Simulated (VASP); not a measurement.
Wanted: the native input for a VASP 6.6.1 run.

```yaml
Task: single point
Functional: PBE
Potentials_or_basis: VASP PAW PBE potentials, release 64 (B, P)
Cutoff: 420 eV
k_mesh: 12 × 12 × 1
Occupations: gaussian, width 0.02 eV
Spin: no spin polarisation
Dipole_correction: yes
Further_INCAR_settings: ALGO = Normal; EDIFF = 1e-06; NBANDS = 11; NELMDL = -8
```

The structure of BP lies in POSCAR:

```
BP
1.0
    3.1590000000      0.0000000000      0.0000000000
   -1.5795000000      2.7357742506      0.0000000000
    0.0000000000      0.0000000000     28.0000000000
B P
1 1
Direct
    0.3333333333      0.6666666667      0.5178571429
    0.6666666667      0.3333333333      0.4821428571
```

One way to write it, as run:

INCAR

```
PREC = Accurate ; ENCUT = 420
EDIFF = 1E-6 ; ISMEAR = 0
SIGMA = 0.02 ; LREAL = F
LASPH = T ; NELM = 120
ALGO = Normal ; ISIF = 2
LWAVE = F ; LCHARG = F
LDIPOL = T ; IDIPOL = 3
DIPOL = 0.5 0.5 0.500 ; GGA = PE
NBANDS = 11 ; GGA_COMPAT = F
NELMDL = -8
```

KPOINTS

```
Automatic mesh
0
Gamma
  12 12 1
```

Potentials or basis: VASP PAW PBE potentials, release 64 (B, P).

The run is started by

```bash
$ cat potpaw_PBE.64/B/POTCAR potpaw_PBE.64/P/POTCAR > POTCAR
$ mpirun -np 1 vasp_std > vasp.out
```

It gave:

| Item | Value |
| --- | --- |
| Largest force | 5.062 eV/Å |
| Band gap on the k mesh | zero (bands 4 and 5 overlap by 0.92 eV) |

Run time: 36 s on 1 thread of Intel(R) Xeon(R) 6975P-C (Granite Rapids), with other jobs on the host, peak memory 0.32 GiB.
